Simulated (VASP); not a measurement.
# Ba in VASP: a series of runs

Ba is run at these levels: LDA; tasks: single point, relaxation of the atoms.

Everything below comes from runs of VASP 6.6.1. Logs are shortened: lines on timing, memory, paths and dates and some standing lists are left out, and cuts for length are marked.

### 1 The cell of the first run

The cell holds a slab with vacuum, 2 atoms: a = 4.572 Å, b = 4.572 Å, c = 17.733 Å, α = 90.00°, β = 90.00°, γ = 60.00°.

### 2 Single point, LDA

Input file INCAR:

```
PREC     = Accurate       # precision mode
ENCUT    = 520            # plane-wave cutoff, eV
EDIFF    = 1E-6           # SCF threshold, eV
ISMEAR   = 1              # smearing method
SIGMA    = 0.1            # smearing width, eV
LREAL    = False          # projectors in reciprocal space
LASPH    = True           # aspherical terms in the spheres
NELM     = 100            # most SCF steps
ALGO     = Normal         # electronic algorithm
ISIF     = 2              # what is computed and relaxed
LWAVE    = False          # write WAVECAR
LCHARG   = False          # write CHGCAR
LDIPOL   = True         
IDIPOL   = 3            
DIPOL    = 0.5 0.5 0.500
GGA      = CA             # functional
NBANDS   = 17             # bands
```

Input file KPOINTS:

```
regular mesh
0
Gamma
  4 4 1
```

Input file POSCAR:

```
Ba
1.0
    4.5716786856      0.0000000000      0.0000000000
    2.2858393428      3.9591898797      0.0000000000
    0.0000000000      0.0000000000     17.7327600159
Ba
2
Direct
    0.0000000000      0.0000000000      0.4052110938
    0.3333333333      0.3333333333      0.5947889062
```

Potentials or basis: VASP PAW LDA potentials, release 64 (Ba_sv).

Run with:

```sh
> cat potpaw_LDA.64/Ba_sv/POTCAR > POTCAR
> mpirun -np 1 vasp_std > vasp.out
```

OUTCAR:

```text
PREC = Accurate
   ENCUT = 520
   EDIFF = 1E-6
   ISMEAR = 1
   LREAL = False
   LASPH = True
   NELM = 100
   ISIF = 2
   GGA = CA

 ion  position               nearest neighbor table
   1  0.000  0.000  0.405-   2 4.27   2 4.27   2 4.27
   2  0.333  0.333  0.595-   1 4.27   1 4.27   1 4.27

  LATTYP: Found a hexagonal cell.
 ALAT       =     4.5716786856
 C/A-ratio  =     3.8788290331

  Lattice vectors:

 A1 = (  -2.2858393428,  -3.9591898797,   0.0000000000)
 A2 = (   4.5716786856,   0.0000000000,   0.0000000000)
 A3 = (   0.0000000000,   0.0000000000,  17.7327600159)

Analysis of symmetry for initial positions (statically):
=====================================================================
 Subroutine PRICEL returns:
 Original cell was already a primitive cell.

 Routine SETGRP: Setting up the symmetry group for a
 hexagonal supercell.

 Subroutine GETGRP returns: Found 12 space group operations
 (whereof  6 operations were pure point group operations)
 out of a pool of 24 trial point group operations.

The static configuration has the point symmetry C_3v.
 The point group associated with its full space group is D_3d.

Analysis of symmetry for dynamics (positions and initial velocities):
=====================================================================
 Subroutine PRICEL returns:
 Original cell was already a primitive cell.

 Routine SETGRP: Setting up the symmetry group for a
 hexagonal supercell.

 Subroutine GETGRP returns: Found 12 space group operations
 (whereof  6 operations were pure point group operations)
 out of a pool of 24 trial point group operations.

The dynamic configuration has the point symmetry C_3v.
 The point group associated with its full space group is D_3d.

 Subroutine INISYM returns: Found 12 space group operations
 (whereof  6 operations are pure point group operations),
 and found     1 'primitive' translations

----------------------------------------------------------------------------------------

                                     Primitive cell

  volume of cell :     320.9655

  direct lattice vectors                    reciprocal lattice vectors
     4.571678686  0.000000000  0.000000000     0.218738032 -0.126288462  0.000000000
     2.285839343  3.959189880  0.000000000     0.000000000  0.252576924  0.000000000
     0.000000000  0.000000000 17.732760016     0.000000000  0.000000000  0.056392801

  length of vectors
     4.571678686  4.571678686 17.732760016     0.252576924  0.252576924  0.056392801

  position of ions in fractional coordinates (direct lattice)
     0.000000000  0.000000000  0.405211094
     0.333333333  0.333333333  0.594788906

  ion indices of the primitive-cell ions
   primitive index   ion index
                 1           1
                 2           2

----------------------------------------------------------------------------------------

 KPOINTS: regular mesh

Automatic generation of k-mesh.
 Grid dimensions read from file:
 generate k-points for:    4    4    1

 Generating k-lattice:

  Cartesian coordinates                     Fractional coordinates (reciprocal lattice)
     0.054684508 -0.031572115  0.000000000     0.250000000  0.000000000  0.000000000
     0.000000000  0.063144231  0.000000000     0.000000000  0.250000000  0.000000000
     0.000000000  0.000000000  0.056392801     0.000000000  0.000000000  1.000000000

  Length of vectors
     0.063144231  0.063144231  0.056392801

  Shift w.r.t. Gamma in fractional coordinates (k-lattice)
     0.000000000  0.000000000  0.000000000

 Subroutine IBZKPT returns following result:
 ===========================================

 Found      4 irreducible k-points:

 Following reciprocal coordinates:
            Coordinates               Weight
  0.000000  0.000000  0.000000      1.000000
  0.250000  0.000000  0.000000      6.000000
  0.500000  0.000000  0.000000      3.000000
  0.500000  0.250000  0.000000      6.000000
   k-points           NKPTS =      4   k-points in BZ     NKDIM =      4   number of bands    NBANDS=     17
   number of dos      NEDOS =    301   number of ions     NIONS =      2
   total plane-waves  NPLWV = 181440
   dimension x,y,z NGX =    36 NGY =   36 NGZ =  140
   dimension x,y,z NGXF=    72 NGYF=   72 NGZF=  280
   ions per type =               2
   NGX,Y,Z   is equivalent  to a cutoff of  13.09, 13.09, 13.13 a.u.
   NGXF,Y,Z  is equivalent  to a cutoff of  26.18, 26.18, 26.25 a.u.
 SYSTEM =  unknown system
   PREC   = accura    normal or accurate (medium, high low for compatibility)
   ISTART =      0    job   : 0-new  1-cont  2-samecut
   ICHARG =      2    charge: 1-file 2-atom 10-const
   ISPIN  =      1    spin polarized calculation?
   LNONCOLLINEAR =      F non collinear calculations
   LSORBIT =      F    spin-orbit coupling
   LASPH  =      T    aspherical Exc in radial PAW
   ENCUT  =  520.0 eV  38.22 Ry    6.18 a.u.   8.50  8.50 32.97*2*pi/ulx,y,z
   NELM   =    100;   NELMIN=  2; NELMDL= -5     # of ELM steps
   EDIFF  = 0.1E-05   stopping-criterion for ELM
   LREAL  =      F    real-space projection
[... 7 lines left out ...]
   TEBEG  =    0.0;   TEEND  =   0.0 temperature during run
   PSTRESS=    0.0 pullay stress
   NELECT =      20.0000    total number of electrons
   NUPDOWN=      -1.0000    fix difference up-down
   EMIN   =  10.00;   EMAX   =-10.00  energy-range for DOS
   EFERMI =   0.00;   METHOD = LEGACY
   ISMEAR =     1;   SIGMA  =   0.10  broadening in eV -4-tet -1-fermi 0-gaus
   EFERMI_NEDOS =   21; number of points for ismear=-14 and -15
   IALGO  =     38    algorithm
   IMIX   =      4    mixing-type and parameters
     AMIX     =   0.40;   BMIX     =  1.00
     AMIX_MAG =   1.60;   BMIX_MAG =  1.00
  volume/ion in A,a.u.               =     160.48      1082.99
  Fermi-wavevector in a.u.,A,eV,Ry     =   0.649031  1.226491  5.731333  0.421241
  Thomas-Fermi vector in A             =   1.717855
   LORBIT       =      0    0 simple, 1 ext, 2 COOP (PROOUT), +10 PAW based schemes
   GGA     = CA    functional components
   LHFCALC =     F    Hartree Fock is set to
   AEXX    =    0.0000 exact exchange contribution
   IVDW    =     0    specifies the selected vdW correction
   LEPSILON=     F    determine dielectric tensor
   LRPA    =     F    only Hartree local field effects (RPA)
 non-spin polarized calculation
 Methfessel and Paxton  Order N= 1 SIGMA  =   0.10
  energy-cutoff  :      520.00
  volume of cell :      320.97
 maximum number of plane-waves:      8687
 NGX is ok and might be reduce to    36

 dipolmoment           0.000000      0.000000      0.000000 electrons x Angstroem

 number of electron      20.0000000 magnetization

 dipolmoment           0.000000      0.000000     -0.000000 electrons x Angstroem

 Free energy of the ion-electron system (eV)
  ---------------------------------------------------
  ext. energy  EPLUGINS =         0.00000000
  ---------------------------------------------------
  free energy    TOTEN  =        -3.53498499 eV

  energy without entropy =       -3.52326166  energy(sigma->0) =       -3.53107721

 E-fermi :  -0.6950     XC(G=0):  -3.8544

 val. band max:       -0.7709281850   @ k =   0.5000   0.0000   0.0000
 cond. band min:      -0.6848077435   @ k =   0.5000   0.2500   0.0000
 fundamental gap:      0.0861204415
 Fermi energy:        -0.6949948386

 k-point     1 :       0.0000    0.0000    0.0000
  band No.  band energies     occupation
      1     -29.9131      2.00000
      2     -29.8792      2.00000
      3     -15.3123      2.00000
      4     -15.0091      2.00000
      5     -14.9420      2.00000
      6     -14.9420      2.00000
[... 9 lines left out ...]
     16       0.8279     -0.00000
     17       0.8279     -0.00000

 k-point     2 :       0.2500    0.0000    0.0000
  band No.  band energies     occupation
      1     -29.8990      2.00000
      2     -29.8737      2.00000
      3     -15.2737      2.00000
      4     -15.1295      2.00000
      5     -15.0171      2.00000
      6     -14.9856      2.00000
[... 9 lines left out ...]
     16       1.0567     -0.00000
     17       1.4174      0.00000

 k-point     3 :       0.5000    0.0000    0.0000
  band No.  band energies     occupation
      1     -29.8821      2.00000
      2     -29.8709      2.00000
      3     -15.2704      2.00000
      4     -15.2631      2.00000
      5     -15.0748      2.00000
      6     -15.0267      2.00000
[... 9 lines left out ...]
     16       1.1692     -0.00000
     17       1.7212      0.00000

 k-point     4 :       0.5000    0.2500    0.0000
  band No.  band energies     occupation
      1     -29.8821      2.00000
      2     -29.8708      2.00000
      3     -15.2470      2.00000
      4     -15.2045      2.00000
      5     -15.1275      2.00000
      6     -15.0255      2.00000
[... 9 lines left out ...]
     16       1.4610      0.00000
     17       1.5598      0.00000

------------------------ aborting loop because EDIFF is reached ----------------------------------------

 vacuum level on the upper side and lower side of the slab       (xc-potential included)        -0.253        -0.253

  FORCE on cell =-STRESS in cart. coord.  units (eV):
  Direction    XX          YY          ZZ          XY          YZ          ZX
  --------------------------------------------------------------------------------------
  -------------------------------------------------------------------------------------
  Total       -1.1930151     -1.1930151      0.0129847     -0.0000000      0.0000000     -0.0000000
  in kB       -5.9552249     -5.9552249      0.0648164     -0.0000000      0.0000000     -0.0000000
  external PRESSURE =      -3.9485445 kB  Pullay stress =       0.0000000 kB

 VOLUME and BASIS-vectors are now :
 -----------------------------------------------------------------------------
  energy-cutoff  :      520.00
  volume of cell :      320.97
      direct lattice vectors                 reciprocal lattice vectors
     4.571678686  0.000000000  0.000000000     0.218738032 -0.126288462  0.000000000
     2.285839343  3.959189880  0.000000000     0.000000000  0.252576924  0.000000000
     0.000000000  0.000000000 17.732760016     0.000000000  0.000000000  0.056392801

 POSITION                                       TOTAL-FORCE (eV/Angst)
 -----------------------------------------------------------------------------------
      0.00000      0.00000      7.18551         0.000000     -0.000000     -0.003398
      2.28584      1.31973     10.54725        -0.000000      0.000000      0.003398
 -----------------------------------------------------------------------------------
    total drift:                                0.000000      0.000000     -0.000000

  FREE ENERGIE OF THE ION-ELECTRON SYSTEM (eV)
  ---------------------------------------------------
  free  energy   TOTEN  =        -3.5349849914 eV

  energy  without entropy=       -3.5232616597  energy(sigma->0) =       -3.53107721

 vacuum level on the upper side and lower side of the slab         1.473         1.473
```

Wall time 54 s (1 thread of Intel Xeon Platinum 8259CL at 2.50GHz (Skylake/Cascade Lake), shared host); peak memory 0.31 GiB.

What came out:

```
Free energy            : -3.5350 eV
Largest force          : 0.003 eV/Å
Band gap on the k mesh : zero (bands 10 and 11 overlap by 0.09 eV)
```

Forces in eV/Å, atoms in the order of the input:
```
Ba   0.000  0.000 -0.003
Ba   0.000  0.000  0.003
```

Caveat: the k points lie up to 0.40 Å⁻¹ apart; spin-orbit coupling is left out, which moves the levels of the heavy elements.

### 3 Relaxation of the atoms, LDA

Input file INCAR:

```
SYSTEM = Ba
  PREC = Accurate
  ENCUT = 520
  EDIFF = 1E-6
  ISMEAR = 1
  SIGMA = 0.1
  LREAL = .FALSE.
  LASPH = .TRUE.
  NELM = 60
  ALGO = Normal
  ISIF = 2
  LWAVE = .FALSE.
  LCHARG = .FALSE.
  LDIPOL = .TRUE.
  IDIPOL = 3
  DIPOL = 0.5 0.5 0.500
  GGA = CA
  IBRION = 2
  NSW = 50
  EDIFFG = -0.03
```

Input file KPOINTS:

```
regular mesh
0
G
  4 4 1
  0 0 0
```

Input file POSCAR:

```
Ba
1.0
    4.5716786856      0.0000000000      0.0000000000
    2.2858393428      3.9591898797      0.0000000000
    0.0000000000      0.0000000000     17.7327600159
Ba
2
Direct
    0.0000000000      0.0000000000      0.3947496043
    0.3333333333      0.3333333333      0.6052503957
```

Potentials or basis: VASP PAW LDA potentials, release 64 (Ba_sv).

Run with:

```sh
> cat potpaw_LDA.64/Ba_sv/POTCAR > POTCAR
> mpirun -np 1 vasp_std > vasp.out
```

Wall time 1.8 min (1 thread of Intel Xeon Platinum 8259CL at 2.50GHz (Skylake/Cascade Lake), shared host); peak memory 0.32 GiB.

The run converged. Its results:

```
Free energy                  : -3.5350 eV
Energy gained by relaxing    : 29.2 meV/atom
Ionic steps                  : 6
Largest force after relaxing : 0.005 eV/Å
Band gap on the k mesh       : zero (bands 10 and 11 overlap by 0.09 eV)
```

Forces on the atoms (eV/Å):
```
Ba   0.000  0.000  0.005
Ba   0.000  0.000 -0.005
```

The path:
```tsv
step	energy change (eV)	largest force (eV/Å)	pressure (GPa)
1	0.0000	0.2911	-0.63
2	-0.0079	0.2745	-0.62
3	-0.0288	0.2192	-0.57
4	-0.0547	0.0825	-0.47
5	-0.0261	0.2594	-0.15
6	-0.0583	0.0055	-0.40
```

Final structure:
```
Ba
1.0
     4.57168    0.00000    0.00000
     2.28584    3.95919    0.00000
     0.00000    0.00000   17.73276
Ba
2
Direct
  0.00000 0.00000 0.40496
  0.33333 0.33333 0.59504
```

Levels at points of the mesh, in eV from the Fermi level:
```tsv
k point	band 8	band 9	band 10	band 11	band 12	band 13
(0.00, 0.00, 0.00)	-14.20	-2.50	-1.55	0.23	0.44	1.38
(0.50, 0.00, 0.00)	-14.25	-0.77	-0.70	-0.08	0.61	0.88
```

Caveat: the k points lie up to 0.40 Å⁻¹ apart; spin-orbit coupling is left out, which moves the levels of the heavy elements.

The gap in the log of VASP goes by the Fermi energy; the results here count the filled bands.